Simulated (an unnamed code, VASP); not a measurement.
# One calculation of SbPt, two programs

INCAR

```
SYSTEM = SbPt
ALGO = Normal
EDIFF = 1E-6
ENCUT = 500
GGA = PE
GGA_COMPAT = .FALSE.
ISIF = 2
ISMEAR = 0
LASPH = .TRUE.
LCHARG = .TRUE.
LELF = .TRUE.
LREAL = .FALSE.
LVHAR = .TRUE.
LWAVE = .FALSE.
NBANDS = 14
NELM = 120
PREC = Accurate
SIGMA = 0.05
```

The input KPOINTS:

```
k-points
0
G
  12 12 12
  0 0 0
```

Contents of POSCAR:

```
SbPt
1.0
    0.0000000000      2.7560391173      2.7560391173
    2.7560391173      0.0000000000      2.7560391173
    2.7560391173      2.7560391173      0.0000000000
Pt Sb
1 1
Direct
    0.5000000000      0.5000000000      0.5000000000
    0.0000000000      0.0000000000      0.0000000000
```

Input for the unnamed code:

```yaml
crystal:
  lattice:
    - [0.0, 2.7560391173, 2.7560391173]
    - [2.7560391173, 0.0, 2.7560391173]
    - [2.7560391173, 2.7560391173, 0.0]
  atoms:
    - { symbol: Pt, position: [0.5, 0.5, 0.5] }
    - { symbol: Sb, position: [0.0, 0.0, 0.0] }
basis:
  ecutwfc: 420
  ecutrho_ratio: 4
kpoints:
  mp_grid: { grid: [12, 12, 12] }
hamiltonian:
  xc: pbe
scf:
  occupations: { method: gaussian, width: 0.05 }
output:
  forces: true
  stress: true
  eigenvalues: true
```

Alike in both runs: task single point; functional PBE; k mesh 12 × 12 × 12; occupations gaussian, width 0.05 eV; no spin polarisation.

|  | VASP | unnamed code |
| --- | --- | --- |
| version | VASP 6.6.1 | unnamed code |
| potentials or method | VASP PAW PBE potentials, release 64 (Pt, Sb) | scalar-relativistic, plane waves, PAW |
| plane-wave cutoff (eV) | 500 | 420 |
| valence electrons in the cell | 15 | 33 |

|  | VASP | unnamed code | unnamed code less VASP |
| --- | --- | --- | --- |
| gap on the k mesh at the Fermi level (eV) | none | none | - |
| pressure (GPa) | 2.2 | 2.5 | +0.36 |

A gap of «none» marks a metal or a gap that the smearing closes. VASP's potentials hold 15 valence electrons a cell and the unnamed code's 33, so a difference there can come from the potentials and not from the codes.

Neither program's run includes spin-orbit coupling.

Run times:

|  | unnamed code | VASP |
| --- | --- | --- |
| wall time | 1.4 s | not given |
| run on | 2 threads | 1 core |
| processor | Arm Neoverse V2 | Intel Xeon 8259CL |
| launch command | `dft run input.yaml --threads 2 --pin off --max-ram 2662MiB --backend cpu --events-out ev --progress --plain --runs-dir out` | `mpirun -np 1 vasp_std > vasp.out` |

Each run was timed once on a shared host, so it is rough. A run may also have computed things that aren't shown. The unnamed code was a development build.
